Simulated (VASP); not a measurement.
**RuC32 (a cell with a defect): single point with PBE**

RuC32 (a cell with a defect):

```
C Ru
1.0
    -3.57162    3.57162    3.57162
     3.57162   -3.57162    3.57162
     3.57162    3.57162   -3.57162
C Ru
32 1
Direct
  0.98795 0.98861 0.98751
  0.99317 0.24580 0.74735
  0.01538 0.49937 0.49228
  0.00338 0.75181 0.24896
  0.24968 0.99710 0.75050
  0.23468 0.24795 0.55469
  0.23431 0.49940 0.21962
  0.24675 0.75294 0.00091
  0.49871 0.01016 0.49826
  0.49741 0.22998 0.22469
  0.51333 0.49937 0.03380
  0.48607 0.75077 0.80607
  0.75195 0.00165 0.25276
  0.75094 0.24694 0.99651
  0.79830 0.49938 0.75229
  0.76677 0.76875 0.49406
  0.99907 0.00089 0.74573
  0.98808 0.24312 0.49865
  0.00155 0.49938 0.24208
  0.00515 0.75111 0.00256
  0.24881 0.99993 0.50750
  0.23478 0.23357 0.17967
  0.23941 0.49937 0.98973
  0.24432 0.75562 0.75489
  0.49755 0.99784 0.24421
  0.50717 0.24459 0.99763
  0.43565 0.49932 0.80165
  0.50059 0.76520 0.44550
  0.74827 0.99884 0.00694
  0.75340 0.24763 0.75080
  0.78950 0.49939 0.49996
  0.76193 0.75414 0.25239
  0.49527 0.49935 0.53647
```

```yaml
Program: VASP 6.6.1
Task: single point
Functional: PBE
Potentials_or_basis: VASP PAW PBE potentials, release 64 (C, Ru_pv)
Cutoff: 520 eV
k_mesh: 1 × 1 × 1
Occupations: fermi-dirac, width 0.01 eV
Spin: collinear spin
Fixed_moment: 2 μB
```

```yaml
Pressure: 59.3 GPa
Largest_force: 1.170 eV/Å
Net_moment: 2.00 μB per cell
Site_moments: C -0.00, +0.01, +0.00, +0.02, +0.03, +0.28, +0.04, +0.06 (each value once); Ru +0.34 μB
Valence_electrons_inside_the_program's_atomic_spheres: C 2.62, 2.64, 2.65, 2.60, 2.71, 2.66, 2.72, 2.68, 2.61, 2.81, 2.58 (each value once); Ru 14.08
```

Forces on the atoms (eV/Å):
```
C    0.133  0.271 -0.374
C   -0.343  0.548  0.197
C    0.406  0.014 -0.404
C   -0.161  0.233  0.086
C    0.226  0.213 -0.094
C   -0.010  0.620  0.215
C    0.562  0.087 -0.562
C   -0.200  0.549  0.341
C    0.370  0.271 -0.141
C   -0.251  0.547 -0.567
C    0.057  0.483 -0.062
C   -0.220  0.631  0.010
C    0.094  0.213 -0.228
C   -0.088  0.232  0.158
C    0.344  0.020 -0.345
C    0.567  0.552  0.252
C   -0.354 -0.326 -0.250
C   -0.181 -0.903  0.239
C   -0.045 -0.105  0.044
C    0.567 -0.617 -0.171
C   -0.401 -0.265  0.275
C   -0.257 -0.365  0.352
C   -0.072 -0.225  0.078
C   -0.237 -0.901  0.180
C    0.253 -0.324  0.357
C    0.045 -0.158 -0.040
C    0.068  0.154 -0.052
C   -0.353 -0.364  0.255
C   -0.279 -0.263  0.394
C    0.173 -0.619 -0.566
C    0.302 -0.489 -0.301
C    0.044 -0.160 -0.044
Ru  -0.760  0.448  0.768
```

Stress tensor (GPa, compression positive):
```
 58.73   6.12 -27.47
  6.12  60.33  -6.12
-27.47  -6.12  58.73
```

Wall time 100 s on 1 thread of Intel Xeon 8481C (shared host), peak memory 0.39 GiB.

Caveat: the k points lie up to 1.24 Å⁻¹ apart, too coarse for converged energies, forces and pressures; the total moment is fixed, so each spin has its own Fermi level and the state may be an excited one.
